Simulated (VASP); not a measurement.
**Li2H: single point with PBE**

Crystal: Li2H.

```
Li H
1.0
     2.83568    0.00000    0.00000
     0.00000    4.15423    0.00000
     0.00000    0.00000    5.98811
Li H
4 2
Direct
  0.50000 0.00000 0.39405
  0.00000 0.50000 0.14731
  0.50000 0.00000 0.85269
  0.00000 0.50000 0.60595
  0.50000 0.50000 0.39061
  0.00000 0.00000 0.60939
```

```json
{
 "Program": "VASP 6.6.1",
 "Task": "single point",
 "Functional": "PBE",
 "Potentials or basis": "VASP PAW PBE potentials, release 64 (Li_sv, H)",
 "Cutoff": "520 eV",
 "k mesh": "6 × 4 × 4",
 "Occupations": "gaussian, width 0.1 eV",
 "Spin": "no spin polarisation",
 "Dipole correction": "no",
 "Further INCAR settings": "ALGO = Normal; EDIFF = 1e-07; NBANDS = 16"
}
```

The largest force is 0.031 eV/Å and the band gap on the k mesh is zero (bands 7 and 8 overlap by 4.22 eV).

Forces on the atoms (eV/Å):
```
Li   0.000  0.000  0.001
Li   0.000  0.000 -0.003
Li   0.000  0.000  0.003
Li   0.000  0.000 -0.001
H    0.000  0.000  0.031
H    0.000  0.000 -0.031
```

Levels at points of the mesh, in eV from the Fermi level:
```csv
k point,band 5,band 6,band 7,band 8,band 9,band 10
"(0.00, 0.00, 0.00)",-6.99,-4.30,-1.97,0.74,1.52,5.01
"(0.50, 0.00, 0.00)",-4.32,-4.32,1.02,1.02,2.13,2.13
"(0.00, 0.50, 0.00)",-5.87,-5.87,-1.30,-1.30,2.47,2.47
"(0.50, 0.50, 0.00)",-4.32,-4.32,2.55,2.55,2.59,2.59
"(0.00, 0.00, 0.50)",-6.91,-4.70,-1.47,1.26,2.26,2.57
"(0.50, 0.00, 0.50)",-4.25,-4.25,0.05,0.05,3.79,3.79
"(0.00, 0.50, 0.50)",-5.83,-5.83,-1.67,-1.67,4.47,4.47
"(0.50, 0.50, 0.50)",-4.25,-4.25,0.98,0.98,2.61,2.61
```

Wall time 21 s on 1 thread of AMD EPYC 9R45 96-Core Processor (Zen 5) (shared host), peak memory 0.16 GiB.

Caveat: the k points lie up to 0.38 Å⁻¹ apart, too coarse for converged energies and pressures of a metal.
